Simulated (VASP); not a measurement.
# W in VASP: single point with PBE+D3(BJ)

Aim: the single point of W with PBE+D3(BJ).

Everything below comes from runs of VASP 6.6.1. Logs are shortened: lines on timing, memory, paths and dates and some standing lists are left out, and cuts for length are marked.

## 1. The cell of the first run

The cell holds a slab with vacuum, 4 atoms: a = 2.845 Å, b = 2.845 Å, c = 28.204 Å, α = 90.00°, β = 90.00°, γ = 109.47°.

## 2. Single point, PBE+D3(BJ)

Contents of INCAR:

```
ALGO = Normal
DIPOL = 0.5 0.5 0.650
EDIFF = 1E-6
ENCUT = 400
GGA = PE
GGA_COMPAT = False
IDIPOL = 3
ISIF = 2
ISMEAR = 1
IVDW = 12
LASPH = True
LCHARG = False
LDIPOL = True
LREAL = False
LWAVE = False
NBANDS = 36
NELM = 120
NELMDL = -8
PREC = Accurate
SIGMA = 0.1
```

Contents of KPOINTS:

```
k-points
0
Gamma
  12 12 1
```

Contents of POSCAR:

```
W
1.0
    2.8449891444      0.0000000043      0.0000000000
   -0.9483296774      2.6822815018      0.0000000000
    0.0000000000      0.0000000000     28.2036689244
W
4
Direct
    0.9998938857      0.0001061143      0.5355655943
    0.5003159623      0.4996840377      0.6116100549
    1.0006645505     -0.0006645505      0.6886475641
    0.5005350007      0.4994649993      0.7625510908
```

Potentials or basis: VASP PAW PBE potentials, release 64 (W_sv).

Launch:

```
cat potpaw_PBE.64/W_sv/POTCAR > POTCAR
mpirun -np 1 vasp_std > vasp.out
```

OUTCAR:

```text
EDIFF = 1E-6
   ENCUT = 400
   GGA = PE
   ISIF = 2
   ISMEAR = 1
   IVDW = 12
   LASPH = True
   LREAL = False
   NELM = 120
   NELMDL = -8
   PREC = Accurate
 IVDW          = 12

 ion  position               nearest neighbor table
   1  1.000  0.000  0.536-   2 2.70   2 2.70   2 3.16   2 3.16
   2  0.500  0.500  0.612-   1 2.70   1 2.70   3 2.72   3 2.72   1 3.16   1 3.16   3 3.18   3 3.18

   3  0.001  0.999  0.689-   4 2.65   4 2.65   2 2.72   2 2.72   4 3.12   4 3.12   2 3.18   2 3.18

   4  0.501  0.499  0.763-   3 2.65   3 2.65   3 3.12   3 3.12

  LATTYP: Found a base centered orthorhombic cell.
 ALAT       =     3.2851105326
 B/A-ratio  =     1.4142135392
 C/A-ratio  =     8.5853028822

  Lattice vectors:

 A1 = (   2.8449891444,   0.0000000043,   0.0000000000)
 A2 = (  -0.9483296774,   2.6822815018,   0.0000000000)
 A3 = (   0.0000000000,   0.0000000000,  28.2036689244)

Analysis of symmetry for initial positions (statically):
=====================================================================
 Subroutine PRICEL returns:
 Original cell was already a primitive cell.

 Routine SETGRP: Setting up the symmetry group for a
 base centered orthorhombic supercell.

 Subroutine GETGRP returns: Found  2 space group operations
 (whereof  2 operations were pure point group operations)
 out of a pool of  8 trial point group operations.

The static configuration has the point symmetry C_1h.

Analysis of symmetry for dynamics (positions and initial velocities):
=====================================================================
 Subroutine PRICEL returns:
 Original cell was already a primitive cell.

 Routine SETGRP: Setting up the symmetry group for a
 base centered orthorhombic supercell.

 Subroutine GETGRP returns: Found  2 space group operations
 (whereof  2 operations were pure point group operations)
 out of a pool of  8 trial point group operations.

The dynamic configuration has the point symmetry C_1h.

 Subroutine INISYM returns: Found  2 space group operations
 (whereof  2 operations are pure point group operations),
 and found     1 'primitive' translations

----------------------------------------------------------------------------------------

                                     Primitive cell

  volume of cell :     215.2239

  direct lattice vectors                    reciprocal lattice vectors
     2.844989144  0.000000004  0.000000000     0.351495190  0.124272311  0.000000000
    -0.948329677  2.682281502  0.000000000    -0.000000001  0.372816947  0.000000000
     0.000000000  0.000000000 28.203668924     0.000000000  0.000000000  0.035456380

  length of vectors
     2.844989144  2.844989144 28.203668924     0.372816947  0.372816947  0.035456380

  position of ions in fractional coordinates (direct lattice)
     0.999893886  0.000106114  0.535565594
     0.500315962  0.499684038  0.611610055
     0.000664550  0.999335450  0.688647564
     0.500535001  0.499464999  0.762551091

  ion indices of the primitive-cell ions
   primitive index   ion index
                 1           1
                 2           2
                 3           3
                 4           4

----------------------------------------------------------------------------------------

 KPOINTS: k-points

Automatic generation of k-mesh.
 Grid dimensions read from file:
 generate k-points for:   12   12    1

 Generating k-lattice:

  Cartesian coordinates                     Fractional coordinates (reciprocal lattice)
     0.029291266  0.010356026  0.000000000     0.083333333  0.000000000  0.000000000
    -0.000000000  0.031068079  0.000000000     0.000000000  0.083333333  0.000000000
     0.000000000  0.000000000  0.035456380     0.000000000  0.000000000  1.000000000

  Length of vectors
     0.031068079  0.031068079  0.035456380

  Shift w.r.t. Gamma in fractional coordinates (k-lattice)
     0.000000000  0.000000000  0.000000000

 Subroutine IBZKPT returns following result:
 ===========================================

 Found     43 irreducible k-points:

 Following reciprocal coordinates:
            Coordinates               Weight
  0.000000  0.000000  0.000000      1.000000
  0.083333  0.000000  0.000000      4.000000
  0.166667  0.000000  0.000000      4.000000
  0.250000  0.000000  0.000000      4.000000
  0.333333 -0.000000  0.000000      4.000000
  0.416667  0.000000  0.000000      4.000000
[... 16 lines left out ...]
  0.500000  0.166667  0.000000      4.000000
 -0.416667  0.166667  0.000000      4.000000
 [... further k-points ...]
   k-points           NKPTS =     43   k-points in BZ     NKDIM =     43   number of bands    NBANDS=     36
   number of dos      NEDOS =    301   number of ions     NIONS =      4
   total plane-waves  NPLWV =  76800
   dimension x,y,z NGX =    20 NGY =   20 NGZ =  192
   dimension x,y,z NGXF=    40 NGYF=   40 NGZF=  384
   ions per type =               4
   NGX,Y,Z   is equivalent  to a cutoff of  11.69, 11.69, 11.32 a.u.
   NGXF,Y,Z  is equivalent  to a cutoff of  23.37, 23.37, 22.63 a.u.
 SYSTEM =  unknown system
   PREC   = accura    normal or accurate (medium, high low for compatibility)
   ISTART =      0    job   : 0-new  1-cont  2-samecut
   ICHARG =      2    charge: 1-file 2-atom 10-const
   ISPIN  =      1    spin polarized calculation?
   LNONCOLLINEAR =      F non collinear calculations
   LSORBIT =      F    spin-orbit coupling
   LASPH  =      T    aspherical Exc in radial PAW
   ENCUT  =  400.0 eV  29.40 Ry    5.42 a.u.   4.64  4.64 45.99*2*pi/ulx,y,z
   NELM   =    120;   NELMIN=  2; NELMDL= -8     # of ELM steps
   EDIFF  = 0.1E-05   stopping-criterion for ELM
   LREAL  =      F    real-space projection
   EDIFFG = 0.1E-04   stopping-criterion for IOM
   NSW    =      0    number of steps for IOM
   IBRION =     -1    ionic relax: 0-MD 1-quasi-New 2-CG
   NFREE  =      0    steps in history (QN), initial steepest desc. (CG)
   ISIF   =      2    stress and relaxation
   ISYM   =      2    0-nonsym 1-usesym 2-fastsym
   POTIM  = 0.5000    time-step for ionic-motion
   TEBEG  =    0.0;   TEEND  =   0.0 temperature during run
   PSTRESS=    0.0 pullay stress
   NELECT =      56.0000    total number of electrons
   NUPDOWN=      -1.0000    fix difference up-down
   EMIN   =  10.00;   EMAX   =-10.00  energy-range for DOS
   EFERMI =   0.00;   METHOD = LEGACY
   ISMEAR =     1;   SIGMA  =   0.10  broadening in eV -4-tet -1-fermi 0-gaus
   EFERMI_NEDOS =   21; number of points for ismear=-14 and -15
   IALGO  =     38    algorithm
   IMIX   =      4    mixing-type and parameters
     AMIX     =   0.40;   BMIX     =  1.00
     AMIX_MAG =   1.60;   BMIX_MAG =  1.00
  volume/ion in A,a.u.               =      53.81       363.10
  Fermi-wavevector in a.u.,A,eV,Ry     =   1.045139  1.975026 14.861850  1.092315
  Thomas-Fermi vector in A             =   2.179922
   LORBIT       =      0    0 simple, 1 ext, 2 COOP (PROOUT), +10 PAW based schemes
   GGA     = PE    functional components
   LHFCALC =     F    Hartree Fock is set to
   AEXX    =    0.0000 exact exchange contribution
   IVDW    =    12    specifies the selected vdW correction
   LEPSILON=     F    determine dielectric tensor
   LRPA    =     F    only Hartree local field effects (RPA)
 non-spin polarized calculation
 Methfessel and Paxton  Order N= 1 SIGMA  =   0.10
  energy-cutoff  :      400.00
  volume of cell :      215.22
 maximum number of plane-waves:      3977
   NGX =  9   NGY =  9   NGZ = 91

 dipolmoment           0.000000      0.000000      0.001459 electrons x Angstroem

 number of electron      55.9999991 magnetization

 dipolmoment           0.000000      0.000000     -0.002656 electrons x Angstroem

 Free energy of the ion-electron system (eV)
  ---------------------------------------------------
  ext. energy  EPLUGINS =         0.00000000
  ---------------------------------------------------
  free energy    TOTEN  =       -48.45208851 eV

  energy without entropy =      -48.45158334  energy(sigma->0) =      -48.45192012

 E-fermi :   0.1115     XC(G=0):  -4.8967

 val. band max:        0.1108169595   @ k =   0.3333   0.1667   0.0000
 cond. band min:       0.1156460101   @ k =   0.1667   0.0833   0.0000
 fundamental gap:      0.0048290505
 Fermi energy:         0.1114865661

 k-point     1 :       0.0000    0.0000    0.0000
  band No.  band energies     occupation
      1     -74.1317      2.00000
      2     -74.0664      2.00000
      3     -73.9905      2.00000
      4     -73.9454      2.00000
      5     -38.8473      2.00000
      6     -38.5568      2.00000
[... 28 lines left out ...]
     35       2.1266      0.00000
     36       2.3153      0.00000

 k-point     2 :       0.0833    0.0000    0.0000
  band No.  band energies     occupation
      1     -74.1271      2.00000
      2     -74.0633      2.00000
      3     -73.9887      2.00000
      4     -73.9440      2.00000
      5     -38.8293      2.00000
      6     -38.5693      2.00000
[... 28 lines left out ...]
     35       2.2258      0.00000
     36       2.4215      0.00000

 k-point     3 :       0.1667    0.0000    0.0000
  band No.  band energies     occupation
      1     -74.1143      2.00000
      2     -74.0548      2.00000
      3     -73.9839      2.00000
      4     -73.9402      2.00000
      5     -38.7796      2.00000
      6     -38.6096      2.00000
[... 28 lines left out ...]
     35       2.1483      0.00000
     36       2.4340      0.00000
[... 742 lines left out ...]
 k-point    23 :       0.5000    0.1667    0.0000
  band No.  band energies     occupation
      1     -74.0536      2.00000
      2     -74.0154      2.00000
      3     -73.9556      2.00000
      4     -73.9148      2.00000
      5     -38.8136      2.00000
      6     -38.7672      2.00000
[... 28 lines left out ...]
     35       4.1035      0.00000
     36       4.1947      0.00000

 k-point    24 :      -0.4167    0.1667    0.0000
  band No.  band energies     occupation
      1     -74.0661      2.00000
      2     -74.0186      2.00000
      3     -73.9557      2.00000
      4     -73.9138      2.00000
      5     -38.7597      2.00000
      6     -38.7002      2.00000
[... 28 lines left out ...]
     35       3.7372      0.00000
     36       4.0074      0.00000

 [... further k-points ...]

------------------------ aborting loop because EDIFF is reached ----------------------------------------

 vacuum level on the upper side and lower side of the slab       (xc-potential included)        -0.038         0.023

 Edisp (eV)   -1.88105

 E8    (eV) :    -0.9999

  FORCE on cell =-STRESS in cart. coord.  units (eV):
  Direction    XX          YY          ZZ          XY          YZ          ZX
  --------------------------------------------------------------------------------------
  -------------------------------------------------------------------------------------
  Total     -10.83780   -11.64345    -0.55406    -1.13936     0.01023    -0.01447
  in kB     -80.67909   -86.67654    -4.12453    -8.48168     0.07619    -0.10774
  external pressure =      -57.16 kB  Pullay stress =        0.00 kB

 VOLUME and BASIS-vectors are now :
 -----------------------------------------------------------------------------
  energy-cutoff  :      400.00
  volume of cell :      215.22
      direct lattice vectors                 reciprocal lattice vectors
     2.844989144  0.000000004  0.000000000     0.351495190  0.124272311  0.000000000
    -0.948329677  2.682281502  0.000000000    -0.000000001  0.372816947  0.000000000
     0.000000000  0.000000000 28.203668924     0.000000000  0.000000000  0.035456380

 POSITION                                       TOTAL-FORCE (eV/Angst)
 -----------------------------------------------------------------------------------
      2.84459      0.00028     15.10491         0.004899     -0.003464      0.464852
      0.94953      1.34029     17.24965        -0.000886      0.000626     -0.640913
     -0.94581      2.68050     19.42239        -0.006334      0.004479      0.119714
      0.95036      1.33971     21.50674         0.002321     -0.001641      0.056347
 -----------------------------------------------------------------------------------
    total drift:                                0.000044     -0.000031     -0.000160

  FREE ENERGIE OF THE ION-ELECTRON SYSTEM (eV)
  ---------------------------------------------------
  free  energy   TOTEN  =       -50.3331370704 eV

  energy  without entropy=      -50.3326319046  energy(sigma->0) =      -50.33296868

 vacuum level on the upper side and lower side of the slab         4.815         4.878
```

Wall time 6.2 min (1 thread of Intel Xeon 8481C, shared host); peak memory 0.35 GiB.

What came out:

```yaml
Free_energy: -50.3331 eV
Largest_force: 0.641 eV/Å
Band_gap_on_the_k_mesh: zero (bands 28 and 29 overlap by 1.71 eV)
Dispersion_energy_per_atom: -0.470 eV
```

Forces on the atoms (eV/Å):
```
W    0.005 -0.003  0.465
W   -0.001  0.001 -0.641
W   -0.006  0.004  0.120
W    0.002 -0.002  0.056
```

Caveat: spin-orbit coupling is left out, which moves the levels of the heavy elements.
